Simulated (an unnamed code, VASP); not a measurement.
# W3C4: VASP beside the unnamed code

```
C W
1.0
     1.45119    2.51354    0.00000
    -2.90238    0.00000    0.00000
     0.00000    0.00000   29.18003
C W
4 3
Direct
  0.66667 0.33333 0.20562
  0.66667 0.33333 0.29520
  0.66667 0.33333 0.39033
  0.66667 0.33333 0.48256
  0.00000 0.00000 0.24346
  0.00000 0.00000 0.34282
  0.00000 0.00000 0.44118
```

Alike in both runs: task single point; functional PBE; dispersion D3(BJ); k mesh 15 × 15 × 1; occupations methfessel-paxton of order 1, width 0.1 eV; no spin polarisation.

|  | VASP | unnamed code |
| --- | --- | --- |
| version | VASP 6.6.1 | unnamed code |
| potentials or method | VASP PAW PBE potentials, release 64 (C, W_sv), cutoff 520 eV | scalar-relativistic, plane waves, PAW |
| valence electrons in the cell | 58 | 58 |

The unnamed code gave:

| Quantity | Value |
| --- | --- |
| gap on the k mesh at the Fermi level (eV) | none |
| rms of the force components (eV/Å) | 0.690 |

Q: Which values does VASP return?

A: gap on the k mesh at the Fermi level (eV): none; rms of the force components (eV/Å): 0.677.

A gap of «none» marks a metal or a gap that the smearing closes. The unnamed code's warnings: xc potential rough in thin density.

Spin-orbit coupling is off throughout.

Cost of the runs:

- unnamed code: 3.9 s of wall time on 4 threads of an Intel Xeon 6975P-C (Granite Rapids), started by `dft run input.yaml --threads 4 --pin off --max-ram 10240MiB --backend cpu --events-out ev --progress --plain --runs-dir out`.

Each time is that of a single run on a host shared with other jobs, which can slow it. A run may also have computed things that aren't shown. The unnamed code was a development build. These times show the scale of the cost.
